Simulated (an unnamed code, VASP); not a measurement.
## BaHfO3 in VASP and in the unnamed code

Contents of POSCAR:

```
BaHfO3
1.0
    4.1770517754      0.0000000000      0.0000000000
    0.0000000000      4.1770517754      0.0000000000
    0.0000000000      0.0000000000      4.1770487585
Ba Hf O
1 1 3
Direct
    0.5000000000      0.5000000000      0.9979971537
    0.0000000000      0.0000000000      0.4979944541
    0.0000000000      0.5000000000      0.4980131360
    0.5000000000      0.0000000000      0.4980131360
    0.0000000000      0.0000000000      0.9980039101
```

The input INCAR.step1:

```
ALGO     = Normal         # electronic algorithm
EDIFF    = 1E-5           # SCF threshold, eV
ENCUT    = 520            # plane-wave cutoff, eV
GGA      = PE             # functional
ISIF     = 2              # what is computed and relaxed
ISMEAR   = 0              # smearing method
KPAR     = 4            
LASPH    = T              # aspherical terms in the spheres
LCHARG   = F              # write CHGCAR
LREAL    = F              # projectors in reciprocal space
LWAVE    = T              # write WAVECAR
NBANDS   = 27             # bands
NELM     = 60             # most SCF steps
PREC     = Accurate       # precision mode
SIGMA    = 0.01           # smearing width, eV
```

INCAR.step2

```
ALGO     = Normal         # electronic algorithm
EDIFF    = 1E-6           # SCF threshold, eV
ENCUT    = 520            # plane-wave cutoff, eV
GGA      = PE             # functional
HFSCREEN = 0.2079         # screening, 1/A
ISIF     = 2              # what is computed and relaxed
ISMEAR   = 0              # smearing method
ISTART   = 1            
KPAR     = 4            
LASPH    = T              # aspherical terms in the spheres
LCHARG   = F              # write CHGCAR
LHFCALC  = T              # exact exchange
LREAL    = F              # projectors in reciprocal space
LWAVE    = F              # write WAVECAR
NBANDS   = 27             # bands
NELM     = 60             # most SCF steps
PREC     = Accurate       # precision mode
PRECFOCK = Fast         
SIGMA    = 0.01           # smearing width, eV
```

File KPOINTS:

```
k-points
0
Gamma
  4 4 4
```

Input for the unnamed code:

```yaml
crystal:
  lattice:
    - [4.1770517754, 0.0, 0.0]
    - [0.0, 4.1770517754, 0.0]
    - [0.0, 0.0, 4.1770487585]
  atoms:
    - { symbol: Ba, position: [0.5, 0.5, 0.9979971537] }
    - { symbol: Hf, position: [0.0, 0.0, 0.4979944541] }
    - { symbol: O, position: [0.0, 0.5, 0.498013136] }
    - { symbol: O, position: [0.5, 0.0, 0.498013136] }
    - { symbol: O, position: [0.0, 0.0, 0.9980039101] }
kpoints:
  mp_grid: { grid: [4, 4, 4] }
hamiltonian:
  xc: hse06
scf:
  occupations: { method: fixed }
  n_extra_bands: 5
output:
  forces: true
  stress: true
  eigenvalues: true
```

Alike in both runs: task single point; functional HSE06; k mesh 4 × 4 × 4; no spin polarisation.

|  | VASP | unnamed code |
| --- | --- | --- |
| version | VASP 6.6.1 | unnamed code |
| potentials or method | VASP PAW PBE potentials, release 64 (Ba_sv, Hf_pv, O) | plane waves, PAW |
| plane-wave cutoff (eV) | 520 | 420 |
| occupations | gaussian, width 0.01 eV | fixed |
| valence electrons in the cell | 38 | 54 |

|  | VASP | unnamed code | unnamed code less VASP |
| --- | --- | --- | --- |
| gap on the k mesh at the Fermi level (eV) | 5.05 | 5.18 | +0.130 |
| pressure (GPa) | -1.5 | -0.2 | +1.22 |

VASP's potentials hold 38 valence electrons a cell and the unnamed code's 54, so a difference there can come from the potentials and not from the codes. The unnamed code's warnings: stress exchange threshold loose, stress scf threshold loose, structure snapped to symmetry.

Neither program's run includes spin-orbit coupling.

Cost of the runs:

- unnamed code: 18 s of wall time on 4 threads of an Intel Xeon Platinum 8488C (Sapphire Rapids), started by `dft run input.yaml --threads 4 --pin off --max-ram 4608MiB --backend cpu --events-out ev --progress --plain --runs-dir out`.

Each time is that of a single run on a shared host, so it is rough. A time includes anything else that the run computed. The unnamed code was a development build.
